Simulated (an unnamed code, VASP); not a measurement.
Mg3Sn2N2: VASP beside the unnamed code

Contents of INCAR:

```
SYSTEM = Mg3Sn2N2
PREC = Accurate ; ENCUT = 600
EDIFF = 1E-6 ; ISMEAR = 0
SIGMA = 0.2 ; LREAL = .FALSE.
LASPH = .TRUE. ; NELM = 100
ALGO = Normal ; ISIF = 3
LWAVE = .FALSE. ; LCHARG = .FALSE.
GGA = PE ; IBRION = 2
NSW = 36 ; EDIFFG = -0.08
```

Contents of KPOINTS:

```
Automatic mesh
0
G
  4 4 4
  0 0 0
```

POSCAR

```
Mg3Sn2N2
1.0
    2.8078991300      1.6211413200      4.4691211900
   -2.8078991300      1.6211413200      4.4691211900
    0.0000000000     -3.2422826300      4.4691211900
Mg Sn N
3 2 2
Direct
    0.0000000000      0.0000000000      0.5000000000
    0.5000000000      0.0000000000      0.0000000000
    0.0000000000      0.5000000000      0.0000000000
    0.2401300100      0.2401300100      0.2401300100
    0.7598699900      0.7598699900      0.7598699900
    0.0000000000      0.0000000000      0.0000000000
    0.5000000000      0.5000000000      0.5000000000
```

Input for the unnamed code:

```yaml
crystal:
  lattice:
    - [2.80789913, 1.62114132, 4.46912119]
    - [-2.80789913, 1.62114132, 4.46912119]
    - [0.0, -3.24228263, 4.46912119]
  atoms:
    - { symbol: Mg, position: [0.0, 0.0, 0.5] }
    - { symbol: Mg, position: [0.5, 0.0, 0.0] }
    - { symbol: Mg, position: [0.0, 0.5, 0.0] }
    - { symbol: Sn, position: [0.24013001, 0.24013001, 0.24013001] }
    - { symbol: Sn, position: [0.75986999, 0.75986999, 0.75986999] }
    - { symbol: "N", position: [0.0, 0.0, 0.0] }
    - { symbol: "N", position: [0.5, 0.5, 0.5] }
basis:
  ecutwfc: 420
kpoints:
  mp_grid: { grid: [4, 4, 4] }
hamiltonian:
  xc: pbe
scf:
  occupations: { method: gaussian, width: 0.2 }
  lower_state_search: "off"
output:
  forces: true
  stress: true
  eigenvalues: true
relax:
  adjacent_minimum: "off"
  f_tol: 0.08
  max_steps: 16
  cell: { stress_tol: 0.8 }
```

Change from the starting cell: species swapped into the K2Sn2O3 type (R-3m, No. 166).

Alike in both runs: task relaxation of cell and atoms; functional PBE; k mesh 4 × 4 × 4; occupations gaussian, width 0.2 eV; no spin polarisation.

```csv
,VASP,unnamed code
version,VASP 6.6.1,unnamed code
potentials or method,"VASP PAW PBE potentials, release 64 (Mg, Sn_d, N)","scalar-relativistic, plane waves, PAW"
plane-wave cutoff (eV),600,420
valence electrons in the cell,44,68
```

The unnamed code gave:

```
gap on the k mesh at the Fermi level, each at its own relaxed structure (eV)  : none
relaxed volume (Å³/atom)                                                      : 17.57
relaxed length of the cell vector where the two differ most in proportion (Å) : 5.567
```

Question: What did VASP give for the same quantities?

Answer: gap on the k mesh at the Fermi level, each at its own relaxed structure (eV): none; relaxed volume (Å³/atom): 17.50; relaxed length of the cell vector where the two differ most in proportion (Å): 5.553.

A gap of «none» marks a metal or a gap that the smearing closes. VASP's potentials hold 44 valence electrons a cell and the unnamed code's 68, so a difference there can come from the potentials and not from the codes.

Cost of the runs:

- unnamed code: 48 s of wall time on 1 thread of an Intel Xeon at 2.7 GHz, started by `dft run input.yaml --threads 1 --pin off --max-ram 2560MiB --backend cpu --events-out ev --progress --plain --runs-dir out`.

Each time is that of a single run on a shared host, so it is rough. The unnamed code's time covers its whole relaxation, of 11 steps. The unnamed code was a development build.
